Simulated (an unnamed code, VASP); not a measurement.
**WSe2: VASP beside the unnamed code**

The input POSCAR:

```
WSe2
1.0
    3.3179375931      0.0000000000      0.0000000000
   -1.6589687966      2.8734182438      0.0000000000
    0.0000000000      0.0000000000     16.6581424200
W Se
1 2
Direct
    0.0000000000      0.0000000000      0.0000000000
    0.3136193536      0.6272387071      0.0938849517
    0.3333333333      0.6666666667      0.9002134800
```

Contents of INCAR.step1:

```
ALGO = Normal ; EDIFF = 1E-4
ENCUT = 520 ; GGA = PE
ISMEAR = 0 ; LASPH = True
LCHARG = False ; LREAL = False
LWAVE = True ; NBANDS = 20
NELM = 100 ; PREC = Accurate
SIGMA = 0.05
```

Contents of INCAR.step2:

```
ALGO = Normal ; EDIFF = 1E-6
ENCUT = 520 ; ISIF = 2
ISMEAR = 0 ; ISTART = 1
LASPH = True ; LCHARG = False
LMIXTAU = True ; LREAL = False
LWAVE = False ; METAGGA = R2SCAN
NBANDS = 20 ; NELM = 100
PREC = Accurate ; SIGMA = 0.05
```

Contents of KPOINTS:

```
k-points
0
Gamma
  12 12 2
```

Input for the unnamed code:

```yaml
crystal:
  lattice:
    - [3.3179375931, 0.0, 0.0]
    - [-1.6589687966, 2.8734182438, 0.0]
    - [0.0, 0.0, 16.65814242]
  atoms:
    - { symbol: W, position: [0.0, 0.0, 0.0] }
    - { symbol: Se, position: [0.3136193536, 0.6272387071, 0.0938849517] }
    - { symbol: Se, position: [0.3333333333, 0.6666666667, 0.90021348] }
basis:
  ecutwfc: 500
kpoints:
  mp_grid: { grid: [12, 12, 2] }
hamiltonian:
  xc: r2scan
scf:
  occupations: { method: gaussian, width: 0.05 }
output:
  forces: true
  stress: true
  eigenvalues: true
  write_density: true
  write_potential: true
  elf: true
  volumetric_format: npy
```

Alike in both runs: task single point; functional r2SCAN; k mesh 12 × 12 × 2; occupations gaussian, width 0.05 eV; no spin polarisation.

|  | VASP | unnamed code |
| --- | --- | --- |
| version | VASP 6.6.1 | unnamed code |
| potentials or method | VASP PAW PBE potentials, release 64 (W_sv, Se) | scalar-relativistic, plane waves, PAW |
| plane-wave cutoff (eV) | 520 | 500 |
| valence electrons in the cell | 26 | 46 |

The unnamed code gave:

* gap on the k mesh at the Fermi level (eV): 1.52
* least direct gap on the mesh (eV): 1.52
* rms of the force components (eV/Å): 1.104

**Question.** Which values does VASP return?

**Answer.** gap on the k mesh at the Fermi level (eV): 1.52; least direct gap on the mesh (eV): 1.52; rms of the force components (eV/Å): 1.118.

VASP's potentials were made for PBE, not for r2SCAN. Atom by atom the forces differ by 0.025 eV/Å (rms over components). The functional is the same, so the differences come from potentials, cutoffs and numerics. VASP's potentials hold 26 valence electrons a cell and the unnamed code's 46, so a difference there can come from the potentials and not from the codes. The unnamed code's warnings: xc potential rough in thin density.

Spin-orbit coupling is off throughout.

How long it took:

|  | VASP | unnamed code |
| --- | --- | --- |
| wall time | not given | 13 s |
| run on | 1 core | 2 threads |
| processor | virtual AMD Turin | AMD EPYC 9R45 (Zen 5) |
| launch command | `mpirun -np 1 vasp_std > vasp.out` | `dft run input.yaml --threads 2 --pin off --max-ram 5120MiB --backend cpu --events-out ev --progress --plain --runs-dir out` |

Each time is that of a single run on a shared host, so it is rough. A time includes anything else that the run computed. The unnamed code was a development build.
